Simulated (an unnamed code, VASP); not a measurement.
**Ag in VASP and in the unnamed code**

```
CELL_PARAMETERS angstrom
0.02043 2.05332 2.05332
2.05332 0.02043 2.05332
2.05332 2.05332 0.02043
ATOMIC_POSITIONS crystal
Ag 0.00000 0.00000 0.00000
```

Change from the starting cell: equal xy, yz and zx shear strains of +1 %.

Alike in both runs: task single point; functional LDA; k mesh 15 × 15 × 15; occupations fermi-dirac, width 0.05 eV; no spin polarisation.

```csv
,VASP,unnamed code
version,VASP 6.6.1,unnamed code
potentials or method,"VASP PAW LDA potentials, release 64 (Ag), cutoff 520 eV","all-electron LAPW, scalar-relativistic"
```

```csv
,VASP,unnamed code,unnamed code less VASP
pressure (GPa),-7.3,-7.4,-0.16
"traceless stress, the component that is largest in VASP (GPa)",-0.20,-0.20,+0.001
```

LDA's correlation is that of Perdew and Zunger in VASP and of Perdew and Wang (1992) in the unnamed code. The unnamed code ran all-electron here, and VASP with PAW potentials.

Run times:

|  | VASP | unnamed code |
| --- | --- | --- |
| wall time | not given | 20 s |
| run on | 1 core | 1 thread |
| processor | Intel Xeon Platinum 8259CL (Skylake/Cascade Lake) | Arm Neoverse V2 |
| launch command | `mpirun -np 1 vasp_std > vasp.out` | `dft run input.yaml --threads 1 --pin off --max-ram 3072MiB --backend cpu --events-out ev --progress --plain --runs-dir out` |

Each run was timed once on a shared host, so it is rough. A time includes anything else that the run computed. The unnamed code was a development build. These times show the scale of the cost.
